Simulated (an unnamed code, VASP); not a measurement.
## Na3TeH: VASP beside the unnamed code

```xyz
5
Lattice="5.2139 0.0000 0.0000 0.0000 5.2139 0.0000 0.0000 0.0000 5.2139" Properties=species:S:1:pos:R:3 pbc="T T T"
Na    2.6069    0.0000    0.0000
Na    0.0000    2.6069    0.0000
Na    0.0000    0.0000    2.6069
Te    2.6069    2.6069    2.6069
H     0.0000    0.0000    0.0000
```

Alike in both runs: task relaxation of cell and atoms; functional PBE; k mesh 6 × 6 × 6; occupations gaussian, width 0.02 eV; no spin polarisation.

|  | VASP | unnamed code |
| --- | --- | --- |
| version | VASP 6.6.1 | unnamed code |
| potentials or method | VASP PAW PBE potentials, release 64 (Na_pv, Te, H) | scalar-relativistic, plane waves, PAW |
| plane-wave cutoff (eV) | 600 | 420 |
| valence electrons in the cell | 28 | 44 |

|  | VASP | unnamed code | unnamed code less VASP |
| --- | --- | --- | --- |
| gap on the k mesh at the Fermi level, each at its own relaxed structure (eV) | 2.62 | 2.63 | +0.005 |
| relaxed volume (Å³/atom) | 21.60 | 21.57 | -0.027 |
| relaxed length of the cell vector where the two differ most in proportion (Å) | 4.762 | 4.760 | -0.0020 |

VASP's potentials hold 28 valence electrons a cell and the unnamed code's 44, so a difference there can come from the potentials and not from the codes.

Neither program's run includes spin-orbit coupling. Noted on VASP's run: the volume moved by over 15 %.

How long it took:

|  | VASP | unnamed code |
| --- | --- | --- |
| wall time | not given | 24 s |
| run on | 1 core | 1 thread |
| processor | Intel Xeon 8259CL | Intel Xeon Platinum 8259CL (Skylake/Cascade Lake) |
| launch command | `mpirun -np 1 vasp_std > vasp.out` | `dft run input.yaml --threads 1 --pin off --max-ram 2048MiB --backend cpu --events-out ev --progress --plain --runs-dir out` |

Each run was timed once on a shared host, so it is rough. The unnamed code's time covers its whole relaxation, of 6 steps. The unnamed code was a development build. These times show the scale of the cost.
